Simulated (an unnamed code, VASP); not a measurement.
**Two plane-wave programs on ZnCu**

The input INCAR:

```
PREC = Accurate
ENCUT = 520
EDIFF = 1E-6
ISMEAR = 0
SIGMA = 0.1
LREAL = F
LASPH = T
NELM = 120
ALGO = Normal
ISIF = 2
LWAVE = F
LCHARG = F
LDIPOL = T
IDIPOL = 3
DIPOL = 0.5 0.5 0.496
NBANDS = 81
GGA_COMPAT = F
NELMDL = -8
KPAR = 4
```

Contents of KPOINTS:

```
regular mesh
0
Gamma
  17 12 1
```

Contents of POSCAR:

```
ZnCu
1.0
    2.9450000000      0.0000000000      0.0000000000
    0.0000000000      4.1648589400      0.0000000000
    0.0000000000      0.0000000000     28.4121473610
Zn Cu
6 6
Direct
    0.5000000000      0.0000000000      0.3167659201
    0.5000000000      0.5000000000      0.3900595500
    0.5000000000      0.0000000000      0.4633531800
    0.5000000000      0.5000000000      0.5331892491
    0.5000000000      0.0000000000      0.6020183734
    0.5000000000      0.5000000000      0.6753868572
    0.0000000000      0.5000000000      0.3167659201
    0.0000000000      0.0000000000      0.3900595500
    0.0000000000      0.5000000000      0.4633531800
    0.0000000000      0.0000000000      0.5325746688
    0.0000000000      0.5000000000      0.6035715363
    0.0000000000      0.0000000000      0.6699449353
```

Input for the unnamed code:

```yaml
crystal:
  lattice:
    - [2.945, 0.0, 0.0]
    - [0.0, 4.16485894, 0.0]
    - [0.0, 0.0, 28.412147361]
  atoms:
    - { symbol: Zn, position: [0.5, 0.0, 0.3167659201] }
    - { symbol: Cu, position: [0.0, 0.5, 0.3167659201] }
    - { symbol: Zn, position: [0.5, 0.5, 0.39005955] }
    - { symbol: Cu, position: [0.0, 0.0, 0.39005955] }
    - { symbol: Zn, position: [0.5, 0.0, 0.46335318] }
    - { symbol: Cu, position: [0.0, 0.5, 0.46335318] }
    - { symbol: Zn, position: [0.5, 0.5, 0.5331892491] }
    - { symbol: Cu, position: [0.0, 0.0, 0.5325746688] }
    - { symbol: Zn, position: [0.5, 0.0, 0.6020183734] }
    - { symbol: Cu, position: [0.0, 0.5, 0.6035715363] }
    - { symbol: Zn, position: [0.5, 0.5, 0.6753868572] }
    - { symbol: Cu, position: [0.0, 0.0, 0.6699449353] }
basis:
  ecutwfc: 420.0
  fft_grid_basis: typed
kpoints:
  mp_grid: { grid: [17, 12, 1] }
hamiltonian:
  xc: lda
  pseudopotentials: { kind: paw }
scf:
  occupations: { method: gaussian, width: 0.1 }
output:
  forces: true
  eigenvalues: true
  band_densities:
    - { e_range: [-2.0, -1.0] }
    - { e_range: [-1.0, -0.5] }
    - { e_range: [-0.5, -0.25] }
    - { e_range: [-0.25, 0.0] }
    - { e_range: [0.0, 0.25] }
    - { e_range: [0.25, 0.5] }
    - { e_range: [0.5, 1.0] }
    - { e_range: [1.0, 1.5] }
  band_residual_tolerance: 1.0e-05
  write_potential: true
  elf: true
  write_density: true
  volumetric_format: npy
efield:
  axis: 3
  dipole_correction: true
  ramp_width: 0.04
checkpoint:
  read: start.run
  write: ck
  compress: false
  write_wavefunctions: false
  write_every: 100000
```

Alike in both runs: task single point; functional LDA; k mesh 17 × 12 × 1; occupations gaussian, width 0.1 eV; no spin polarisation.

|  | VASP | unnamed code |
| --- | --- | --- |
| version | VASP 6.6.1 | unnamed code |
| potentials or method | VASP PAW LDA potentials, release 64 (Zn, Cu) | scalar-relativistic, plane waves, PAW |
| plane-wave cutoff (eV) | 520 | 420 |
| valence electrons in the cell | 138 | 186 |

|  | VASP | unnamed code | unnamed code less VASP |
| --- | --- | --- | --- |
| gap on the k mesh at the Fermi level (eV) | none | none | - |
| rms of the force components (eV/Å) | 0.133 | 0.137 | +0.0031 |

LDA's correlation is that of Perdew and Zunger in VASP and of Perdew and Wang (1992) in the unnamed code. A gap of «none» marks a metal or a gap that the smearing closes. VASP's potentials hold 138 valence electrons a cell and the unnamed code's 186, so a difference there can come from the potentials and not from the codes. The unnamed code's warnings: xc potential rough in thin density.

Time and hardware:

- unnamed code: 8.4 min of wall time on 2 threads of an Arm Neoverse N1, started by `dft run input.yaml --threads 2 --pin off --max-ram 4423MiB --backend cpu --events-out ev --progress --plain --runs-dir out`.

Each run was timed once on a host shared with other jobs, which can slow it. A time includes anything else that the run computed. The unnamed code was a development build. These times show the scale of the cost.
